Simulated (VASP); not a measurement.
Set up this calculation in VASP 6.6.1, as the native input.

| Property | Result |
| --- | --- |
| Task | single point |
| Functional | PBEsol |
| Potentials or basis | VASP PAW PBE potentials, release 64 (Ba_sv, Ti_sv, O) |
| Cutoff | 520 eV |
| k mesh | 2 × 2 × 2 |
| Occupations | gaussian, width 0.02 eV |
| Spin | no spin polarisation |
| Dipole correction | no |
| Further INCAR settings | LREAL = Auto; ALGO = Normal; EDIFF = 1e-06; NBANDS = 192 |

The structure of Ba8Ti9O24 (a cell with a defect) lies in POSCAR:

```
Ba8Ti9O24
1.0
    5.6557650000      3.2653580000      4.6354540000
   -5.6557650000      3.2653580000      4.6354540000
    0.0000000000     -6.5307150000      4.6354540000
Ba Ti O
8 9 24
Direct
   -0.0017161219     -0.0010953394      0.0002486056
   -0.0023471471      0.0014267013      0.5061723586
   -0.0094069145      0.5026615678     -0.0095331019
   -0.0068014190      0.5045239277      0.5103893181
    0.5046796612      0.0028570077     -0.0009698904
    0.5044186558      0.0048747391      0.5062977425
    0.5101543373      0.5053592300     -0.0082243137
    0.5611663187      0.5238557161      0.5699938493
    0.2265208430      0.2310811456      0.2285834422
    0.2560916517      0.2554970372      0.7529707265
    0.2413011090      0.7600137854      0.2445455974
    0.2548519919      0.7522722348      0.7540661552
    0.7523056074      0.2545656907      0.2575127299
    0.7603958648      0.2445614905      0.7607844685
    0.7532925572      0.7495620274      0.2570060461
    0.7644794671      0.7664629300      0.7651690518
    0.3619382590      0.4524826857      0.3525344387
    0.2463027019      0.2315756049     -0.0097122976
   -0.0117155273      0.2282316770      0.2502338169
    0.2606813796     -0.0093621954      0.2602626372
    0.2538423179      0.2818634609      0.4872915371
    0.0047934177      0.2511765330      0.7479668805
    0.2530506779     -0.0017818691      0.7275671370
    0.2516321906      0.7618878324     -0.0019927810
   -0.0046201966      0.7641016298      0.2541254325
    0.2000905804      0.4982403444      0.2102635732
    0.2573037281      0.7029152413      0.4895909090
    0.0073670050      0.7555605738      0.7537950550
    0.2595866913      0.4997082310      0.7612795458
    0.7498258394      0.2502297636      0.0045620677
    0.4888423061      0.2800166211      0.2472946146
    0.7237905481     -0.0036974221      0.2547076162
    0.7498925340      0.2493126832      0.5050146499
    0.5043607782      0.2484160917      0.7533593143
    0.7592276652      0.0046876516      0.7593203793
    0.7524792939      0.7551019276      0.0088941873
    0.4845133989      0.6906207955      0.2601047271
    0.7623305051      0.4990004339      0.2594448038
    0.7580550079      0.7604958802      0.5093451928
    0.5079002018      0.7624622284      0.7607262183
    0.7676281096      0.5055537483      0.7681873371
```

One way to write it, as run:

INCAR

```
ALGO = Normal
EDIFF = 1E-6
ENCUT = 520
GGA = PS
ISIF = 2
ISMEAR = 0
KPAR = 2
LASPH = True
LCHARG = False
LREAL = Auto
LWAVE = False
NBANDS = 192
NCORE = 2
NELM = 80
PREC = Accurate
SIGMA = 0.02
```

KPOINTS

```
k-points
0
Gamma
  2 2 2
```

Potentials or basis: VASP PAW PBE potentials, release 64 (Ba_sv, Ti_sv, O).

Command:

```bash
$ cat potpaw_PBE.64/Ba_sv/POTCAR potpaw_PBE.64/Ti_sv/POTCAR potpaw_PBE.64/O/POTCAR > POTCAR
$ mpirun -np 4 vasp_std > vasp.out
```

Results of the run:

The pressure is 5.4 GPa. The largest force is 0.315 eV/Å and the band gap on the k mesh is zero (bands 166 and 167 overlap by 0.62 eV).

Caveat: the k points lie up to 0.39 Å⁻¹ apart, too coarse for converged energies and pressures of a metal; the PAW data sets were made with another functional, which shifts forces and pressure a little; spin-orbit coupling is left out, which moves the levels of the heavy elements; semilocal functionals often make such compounds metallic where correlation or magnetic order opens a gap, which also shifts bond lengths.

Run time: 13 min on 4 MPI ranks on Oxide Virtual Turin-like Processor (shared host), peak memory 0.49 GiB a rank.
